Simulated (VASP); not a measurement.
Write the native input for VASP 6.6.1 that does the following.

```yaml
Task: relaxation of cell and atoms
Functional: PBE
Potentials_or_basis: VASP PAW PBE potentials, release 64 (Sc_sv, N, F)
Cutoff: 600 eV
k_mesh: 3 × 3 × 3
Occupations: gaussian, width 0.15 eV
Spin: no spin polarisation
Dipole_correction: no
Further_INCAR_settings: ALGO = Normal; EDIFF = 1e-07; IBRION = 2; EDIFFG = -0.08; NSW = 36; ISIF = 3
```

The structure of Sc2NF3 lies in POSCAR:

```
Sc2NF3
1.0
    5.0657696300      0.0000000000      0.0000000000
   -2.5328848200      4.3870851900      0.0000000000
    0.0000000000      0.0000000000      3.7414842900
Sc N F
2 1 3
Direct
    0.6666666700      0.3333333300      0.4961477200
    0.3333333300      0.6666666700      0.4961477200
    0.0000000000      0.0000000000      0.1926302600
    0.0000000000      0.5000000000      0.9950230700
    0.5000000000      0.0000000000      0.9950230700
    0.5000000000      0.5000000000      0.9950230700
```

The cell was generated, and may not be a known phase.

These files were run (other wordings do the same):

INCAR

```
PREC = Accurate ; ENCUT = 600
EDIFF = 1E-7 ; ISMEAR = 0
SIGMA = 0.15 ; LREAL = False
LASPH = True ; NELM = 120
ALGO = Normal ; ISIF = 3
LWAVE = False ; LCHARG = False
GGA = PE ; IBRION = 2
NSW = 36 ; EDIFFG = -0.08
GGA_COMPAT = False ; NELMIN = 4
```

KPOINTS

```
regular mesh
0
Gamma
  3 3 3
```

Potentials or basis: VASP PAW PBE potentials, release 64 (Sc_sv, N, F).

Run with:

```sh
$ cat potpaw_PBE.64/Sc_sv/POTCAR potpaw_PBE.64/N/POTCAR potpaw_PBE.64/F/POTCAR > POTCAR
$ mpirun -np 1 vasp_std > vasp.out
```

Results of the run:

```json
{
 "Relaxed volume": "11.69 Å³/atom",
 "Relaxed cell": "a = 4.921 Å, b = 4.921 Å, c = 3.345 Å, α = 90.00°, β = 90.00°, γ = 120.00°",
 "Space group after relaxing (to 0.1 Å)": "P6/mmm (No. 191)",
 "Energy gained by relaxing": "516.4 meV/atom",
 "Ionic steps": "11",
 "Pressure after relaxing": "-0.2 GPa",
 "Largest force after relaxing": "0.070 eV/Å",
 "Band gap on the k mesh": "zero (bands 24 and 25 overlap by 0.16 eV)"
}
```

Caveat: the k points lie up to 0.63 Å⁻¹ apart in the final cell; the volume moved by over 15 % at a fixed basis, so the end points are rough; semilocal functionals underestimate gaps, and a narrow one can read as zero; the relaxation stopped at a loose force limit of 0.08 eV/Å, so its end isn't a converged minimum.

It took 4.3 min on 1 thread of Intel Xeon 8481C (shared host), peak memory 0.23 GiB.
